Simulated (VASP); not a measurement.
Runs of VASP 6.6.1 on Na3Al. The structure is that of space group Fm-3m (No. 225), or close to it. The cells are those of the table. 

| cell | gap on the mesh (eV) | pressure (GPa) |
| --- | --- | --- |
| a = 5.310 Å, angles 60.0°, 4 atoms | none | 1.2 |
| a = 5.457 Å, angles 60.0°, 4 atoms | none | -0.1 |
| a = 5.421 Å, angles 60.0°, 4 atoms | none | 0.2 |
| a = 5.492 Å, angles 60.0°, 4 atoms | none | -0.4 |
| a = 5.527 Å, angles 60.0°, 4 atoms | none | (b) |
| a = 5.384 Å, angles 60.0°, 4 atoms | none | (a) |
| a = 5.347 Å, angles 60.0°, 4 atoms | none | 0.8 |

Alike in all rows: task single point; level PBE; potentials or basis VASP PAW PBE potentials, release 64 (Al, Na_pv); no spin polarisation; k mesh 6 × 6 × 6; cutoff (eV) 520; smearing fermi-dirac 0.05 eV.

Task: Fill in the values left out.

Result: (a) 0.5; (b) -0.6.

A gap of «none» marks levels without a gap at the run's occupations.

Cost: 7 timed runs behind this (PBE single point; inputs of 4 atoms) took 21 s to 2.9 min of wall time each (median 26 s), on one MPI rank of AMD EPYC 9R14 (Zen 4). Launch command: `mpirun -np 1 vasp_std > vasp.out`. The hosts were shared, so the times are rough.
